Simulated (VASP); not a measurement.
A run of VASP 6.6.1 is set up as follows.

Contents of INCAR:

```
PREC = Accurate
ENCUT = 500
EDIFF = 1E-6
ISMEAR = -1
SIGMA = 0.1
LREAL = False
LASPH = True
NELM = 120
ALGO = Normal
ISIF = 2
LWAVE = False
LCHARG = False
GGA = PS
NBANDS = 11
GGA_COMPAT = False
```

The input KPOINTS:

```
Automatic mesh
0
Gamma
  9 9 9
```

The input POSCAR:

```
Sr
1.0
    0.0000000000      2.9668590605      2.9668590605
    2.9668590605      0.0000000000      2.9668590605
    2.9668590605      2.9668590605      0.0000000000
Sr
1
Direct
    0.0000000000      0.0000000000      0.0000000000
```

Potentials or basis: VASP PAW PBE potentials, release 64 (Sr_sv).

The run is started by

```bash
$ cat potpaw_PBE.64/Sr_sv/POTCAR > POTCAR
$ mpirun -np 1 vasp_std > vasp.out
```

(1) Estimate the pressure.

## Answers

(1) 0.0 GPa.

Caveat: the PAW data sets were made with another functional, which shifts forces and pressure a little.

Timing: the PBEsol single point behind this took 14 s of wall time on one MPI rank of Intel Xeon 8481C. The host was shared, so the time is rough.
